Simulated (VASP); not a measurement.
# WS2 (w_v.pb) in VASP: single point with PBEsol+D4

Aim: the single point of WS2 (w_v.pb) with PBEsol+D4.

Everything below comes from runs of VASP 6.6.1. Logs are shortened: lines on timing, memory, paths and dates and some standing lists are left out, and cuts for length are marked.

### 1 The cell of the first run

The cell holds a slab with vacuum, 9 atoms: a = 5.423 Å, b = 5.423 Å, c = 32.800 Å, α = 90.00°, β = 90.00°, γ = 120.00°.

### 2 Single point, PBEsol+D4

INCAR

```
SYSTEM = WS2
  PREC = Accurate
  ENCUT = 400
  EDIFF = 1E-6
  ISMEAR = 0
  SIGMA = 0.04
  LREAL = .False.
  LASPH = .True.
  NELM = 120
  ALGO = Normal
  ISIF = 2
  LWAVE = .False.
  LCHARG = .False.
  LDIPOL = .True.
  IDIPOL = 3
  DIPOL = 0.5 0.5 0.614
  GGA = PS
  IVDW = 13
  NBANDS = 49
  GGA_COMPAT = .False.
  NELMDL = -8
```

KPOINTS

```
Automatic mesh
0
Gamma
  9 9 1
  0 0 0
```

POSCAR

```
WS2
1.0
    0.0000000285      5.4225969187      0.0000000000
   -4.6961067004     -2.7112984347      0.0000000000
    0.0000000000      0.0000000000     32.8000028510
S W
6 3
Direct
    0.3333333333      0.1666666667      0.5659738724
    0.0000000000      0.5000000000      0.5659444782
    0.6666666667      0.8333333333      0.5660694231
    0.3333333333      0.1666666667      0.6620113012
    0.0000000000      0.5000000000      0.6620019826
    0.6666666667      0.8333333333      0.6618702497
    0.6666626400      0.4994703709      0.6140612715
    0.3328077309      0.8333373600      0.6140612715
    0.0005296291      0.1671922691      0.6140612715
```

Potentials or basis: VASP PAW PBE potentials, release 64 (S, W_sv).

Started as:

```
$ cat potpaw_PBE.64/S/POTCAR potpaw_PBE.64/W_sv/POTCAR > POTCAR
$ mpirun -np 1 vasp_std > vasp.out
```

OUTCAR:

```text
SYSTEM = WS2
   PREC = Accurate
   ENCUT = 400
   EDIFF = 1E-6
   ISMEAR = 0
   LREAL = .False.
   LASPH = .True.
   NELM = 120
   ISIF = 2
   GGA = PS
   IVDW = 13
   NELMDL = -8

 ion  position               nearest neighbor table
   1  0.333  0.167  0.566-   9 2.40   7 2.40   8 2.40
   2  0.000  0.500  0.566-   7 2.40   8 2.40   9 2.40
   3  0.667  0.833  0.566-   7 2.40   9 2.40   8 2.40
   4  0.333  0.167  0.662-   9 2.39   7 2.39   8 2.39
   5  0.000  0.500  0.662-   7 2.39   8 2.39   9 2.39
   6  0.667  0.833  0.662-   7 2.40   9 2.40   8 2.40
   7  0.667  0.499  0.614-   5 2.39   4 2.39   6 2.40   1 2.40   2 2.40   3 2.40   9 3.13   8 3.13
                             8 3.13   9 3.13   8 3.14   9 3.14
   8  0.333  0.833  0.614-   5 2.39   4 2.39   6 2.40   1 2.40   2 2.40   3 2.40   9 3.13   7 3.13
                             7 3.13   9 3.13   9 3.14   7 3.14
   9  0.001  0.167  0.614-   5 2.39   4 2.39   6 2.40   1 2.40   2 2.40   3 2.40   7 3.13   8 3.13
                             7 3.13   8 3.13   8 3.14   7 3.14

  LATTYP: Found a hexagonal cell.
 ALAT       =     5.4225969187
 C/A-ratio  =     6.0487628608

  Lattice vectors:

 A1 = (   0.0000000285,   5.4225969187,   0.0000000000)
 A2 = (  -4.6961067004,  -2.7112984347,   0.0000000000)
 A3 = (   0.0000000000,   0.0000000000,  32.8000028510)

Analysis of symmetry for initial positions (statically):
=====================================================================
 Subroutine PRICEL returns:
 Original cell was already a primitive cell.

 Routine SETGRP: Setting up the symmetry group for a
 hexagonal supercell.

 Subroutine GETGRP returns: Found  3 space group operations
 (whereof  1 operations were pure point group operations)
 out of a pool of 24 trial point group operations.

The static configuration has the point symmetry C_1 .
 The point group associated with its full space group is C_3 .

Analysis of symmetry for dynamics (positions and initial velocities):
=====================================================================
 Subroutine PRICEL returns:
 Original cell was already a primitive cell.

 Routine SETGRP: Setting up the symmetry group for a
 hexagonal supercell.

 Subroutine GETGRP returns: Found  3 space group operations
 (whereof  1 operations were pure point group operations)
 out of a pool of 24 trial point group operations.

The dynamic configuration has the point symmetry C_1 .
 The point group associated with its full space group is C_3 .

 Subroutine INISYM returns: Found  3 space group operations
 (whereof  1 operations are pure point group operations),
 and found     1 'primitive' translations

----------------------------------------------------------------------------------------

                                     Primitive cell

  volume of cell :     835.2551

  direct lattice vectors                    reciprocal lattice vectors
     0.000000029  5.422596919  0.000000000    -0.106471175  0.184413486  0.000000000
    -4.696106700 -2.711298435  0.000000000    -0.212942351  0.000000001  0.000000000
     0.000000000  0.000000000 32.800002851     0.000000000  0.000000000  0.030487802

  length of vectors
     5.422596919  5.422596919 32.800002851     0.212942351  0.212942351  0.030487802

  position of ions in fractional coordinates (direct lattice)
     0.333333333  0.166666667  0.565973872
     0.000000000  0.500000000  0.565944478
     0.666666667  0.833333333  0.566069423
     0.333333333  0.166666667  0.662011301
     0.000000000  0.500000000  0.662001983
     0.666666667  0.833333333  0.661870250
     0.666662640  0.499470371  0.614061271
     0.332807731  0.833337360  0.614061271
     0.000529629  0.167192269  0.614061271

  ion indices of the primitive-cell ions
   primitive index   ion index
                 1           1
                 2           2
                 3           3
                 4           4
                 5           5
                 6           6
                 7           7
                 8           8
                 9           9

----------------------------------------------------------------------------------------

 KPOINTS: Automatic mesh

Automatic generation of k-mesh.
 Grid dimensions read from file:
 generate k-points for:    9    9    1

 Generating k-lattice:

  Cartesian coordinates                     Fractional coordinates (reciprocal lattice)
    -0.011830131  0.020490387  0.000000000     0.111111111  0.000000000  0.000000000
    -0.023660261  0.000000000  0.000000000     0.000000000  0.111111111  0.000000000
     0.000000000  0.000000000  0.030487802     0.000000000  0.000000000  1.000000000

  Length of vectors
     0.023660261  0.023660261  0.030487802

  Shift w.r.t. Gamma in fractional coordinates (k-lattice)
     0.000000000  0.000000000  0.000000000

 Subroutine IBZKPT returns following result:
 ===========================================

 Found     15 irreducible k-points:

 Following reciprocal coordinates:
            Coordinates               Weight
  0.000000  0.000000  0.000000      1.000000
  0.111111 -0.000000  0.000000      6.000000
  0.222222 -0.000000  0.000000      6.000000
  0.333333 -0.000000  0.000000      6.000000
  0.444444 -0.000000  0.000000      6.000000
  0.111111  0.111111  0.000000      6.000000
  0.222222  0.111111  0.000000      6.000000
 -0.222222  0.333333  0.000000      6.000000
  0.333333  0.111111  0.000000      6.000000
 -0.333333  0.444444  0.000000      6.000000
  0.444444  0.111111  0.000000      6.000000
  0.222222  0.222222  0.000000      6.000000
  0.333333  0.222222  0.000000      6.000000
 -0.333333 -0.444444  0.000000      6.000000
  0.333333  0.333333  0.000000      2.000000
   k-points           NKPTS =     15   k-points in BZ     NKDIM =     15   number of bands    NBANDS=     49
   number of dos      NEDOS =    301   number of ions     NIONS =      9
   total plane-waves  NPLWV = 279936
   dimension x,y,z NGX =    36 NGY =   36 NGZ =  216
   dimension x,y,z NGXF=    72 NGYF=   72 NGZF=  432
   ions per type =               6   3
   NGX,Y,Z   is equivalent  to a cutoff of  11.04, 11.04, 10.95 a.u.
   NGXF,Y,Z  is equivalent  to a cutoff of  22.07, 22.07, 21.90 a.u.
 SYSTEM =  WS2
   PREC   = accura    normal or accurate (medium, high low for compatibility)
   ISTART =      0    job   : 0-new  1-cont  2-samecut
   ICHARG =      2    charge: 1-file 2-atom 10-const
   ISPIN  =      1    spin polarized calculation?
   LNONCOLLINEAR =      F non collinear calculations
   LSORBIT =      F    spin-orbit coupling
   LASPH  =      T    aspherical Exc in radial PAW
   ENCUT  =  400.0 eV  29.40 Ry    5.42 a.u.   8.84  8.84 53.49*2*pi/ulx,y,z
   NELM   =    120;   NELMIN=  2; NELMDL= -8     # of ELM steps
   EDIFF  = 0.1E-05   stopping-criterion for ELM
   LREAL  =      F    real-space projection
   EDIFFG = 0.1E-04   stopping-criterion for IOM
   NSW    =      0    number of steps for IOM
   IBRION =     -1    ionic relax: 0-MD 1-quasi-New 2-CG
   NFREE  =      0    steps in history (QN), initial steepest desc. (CG)
   ISIF   =      2    stress and relaxation
   ISYM   =      2    0-nonsym 1-usesym 2-fastsym
   POTIM  = 0.5000    time-step for ionic-motion
   TEBEG  =    0.0;   TEEND  =   0.0 temperature during run
   PSTRESS=    0.0 pullay stress
   NELECT =      78.0000    total number of electrons
   NUPDOWN=      -1.0000    fix difference up-down
   EMIN   =  10.00;   EMAX   =-10.00  energy-range for DOS
   EFERMI =   0.00;   METHOD = LEGACY
   ISMEAR =     0;   SIGMA  =   0.04  broadening in eV -4-tet -1-fermi 0-gaus
   EFERMI_NEDOS =   21; number of points for ismear=-14 and -15
   IALGO  =     38    algorithm
   IMIX   =      4    mixing-type and parameters
     AMIX     =   0.40;   BMIX     =  1.00
     AMIX_MAG =   1.60;   BMIX_MAG =  1.00
  volume/ion in A,a.u.               =      92.81       626.29
  Fermi-wavevector in a.u.,A,eV,Ry     =   0.742734  1.403564  7.505706  0.551654
  Thomas-Fermi vector in A             =   1.837683
   LORBIT       =      0    0 simple, 1 ext, 2 COOP (PROOUT), +10 PAW based schemes
   GGA     = PS    functional components
   LHFCALC =     F    Hartree Fock is set to
   AEXX    =    0.0000 exact exchange contribution
   IVDW    =    13    specifies the selected vdW correction
   LEPSILON=     F    determine dielectric tensor
   LRPA    =     F    only Hartree local field effects (RPA)
 non-spin polarized calculation
 Gauss-broadening in eV      SIGMA  =   0.04
  energy-cutoff  :      400.00
  volume of cell :      835.26
 maximum number of plane-waves:     15237
   NGX = 17   NGY = 17   NGZ =107

 dipolmoment           0.000000      0.000000     -0.000043 electrons x Angstroem

 number of electron      78.0000026 magnetization

 dipolmoment           0.000000      0.000000      0.000449 electrons x Angstroem

 Free energy of the ion-electron system (eV)
  ---------------------------------------------------
  ext. energy  EPLUGINS =         0.00000000
  ---------------------------------------------------
  free energy    TOTEN  =       -75.73340844 eV

  energy without entropy =      -75.73340844  energy(sigma->0) =      -75.73340844

 E-fermi :  -2.9801     XC(G=0):  -2.4123

 val. band max:       -3.3067535100   @ k =   0.0000   0.0000   0.0000
 cond. band min:      -1.2901473462   @ k =   0.0000   0.0000   0.0000
 fundamental gap:      2.0166061638
 Fermi energy:        -2.9801180873

 k-point     1 :       0.0000    0.0000    0.0000
  band No.  band energies     occupation
      1     -77.2002      2.00000
      2     -77.1761      2.00000
      3     -77.1761      2.00000
      4     -41.5758      2.00000
      5     -41.5702      2.00000
      6     -41.5345      2.00000
[... 41 lines left out ...]
     48       0.8591      0.00000
     49       0.8913      0.00000
[... 726 lines left out ...]
     48       0.4379      0.00000
     49       1.3256      0.00000

------------------------ aborting loop because EDIFF is reached ----------------------------------------

 vacuum level on the upper side and lower side of the slab       (xc-potential included)        -0.077        -0.080

  DFT-D4 for vdW energy calculation

  Edisp (eV):   -1.57424

  FORCE on cell =-STRESS in cart. coord.  units (eV):
  Direction    XX          YY          ZZ          XY          YZ          ZX
  --------------------------------------------------------------------------------------
  -------------------------------------------------------------------------------------
  Total      -0.13975    -0.13975    -0.54838     0.00000     0.00000    -0.00000
  in kB      -0.26807    -0.26807    -1.05189     0.00000     0.00000    -0.00000
  external pressure =       -0.53 kB  Pullay stress =        0.00 kB

 VOLUME and BASIS-vectors are now :
 -----------------------------------------------------------------------------
  energy-cutoff  :      400.00
  volume of cell :      835.26
      direct lattice vectors                 reciprocal lattice vectors
     0.000000029  5.422596919  0.000000000    -0.106471175  0.184413486  0.000000000
    -4.696106700 -2.711298435  0.000000000    -0.212942351  0.000000001  0.000000000
     0.000000000  0.000000000 32.800002851     0.000000000  0.000000000  0.030487802

 POSITION                                       TOTAL-FORCE (eV/Angst)
 -----------------------------------------------------------------------------------
     -0.78268      1.35565     18.56394         0.000000     -0.000000      0.092819
     -2.34805     -1.35565     18.56298         0.000000     -0.000000      0.107186
     -3.91342      1.35565     18.56708         0.000000     -0.000000      0.089384
     -0.78268      1.35565     21.71397         0.000000     -0.000000     -0.013855
     -2.34805     -1.35565     21.71367         0.000000     -0.000000     -0.010954
     -3.91342      1.35565     21.70935         0.000000     -0.000000      0.009782
     -2.34557      2.26083     20.14121        -0.033650     -0.016376     -0.091454
     -3.91344     -0.45474     20.14121         0.002643      0.037330     -0.091454
     -0.78515     -0.45044     20.14121         0.031007     -0.020954     -0.091454
 -----------------------------------------------------------------------------------
    total drift:                                0.000001     -0.000001      0.001754

  FREE ENERGIE OF THE ION-ELECTRON SYSTEM (eV)
  ---------------------------------------------------
  free  energy   TOTEN  =       -77.3076464531 eV

  energy  without entropy=      -77.3076464531  energy(sigma->0) =      -77.30764645

 vacuum level on the upper side and lower side of the slab         2.326         2.323
```

Run time: 14 min. Hardware: 1 thread of Intel Xeon Platinum 8259CL at 2.50GHz (Skylake/Cascade Lake), shared host; peak memory 0.74 GiB.

What came out:

```
Free energy                : -77.3076 eV
Largest force              : 0.107 eV/Å
Band gap on the k mesh     : 2.02 eV
Dispersion energy per atom : -0.175 eV
```

Forces on the atoms (eV/Å):
```
S    0.000  0.000  0.093
S    0.000  0.000  0.107
S    0.000  0.000  0.089
S    0.000  0.000 -0.014
S    0.000  0.000 -0.011
S    0.000  0.000  0.010
W   -0.034 -0.016 -0.091
W    0.003  0.037 -0.091
W    0.031 -0.021 -0.091
```

Caveat: the PAW data sets were made with another functional, which shifts forces and pressure a little; spin-orbit coupling is left out, which moves the levels of the heavy elements.
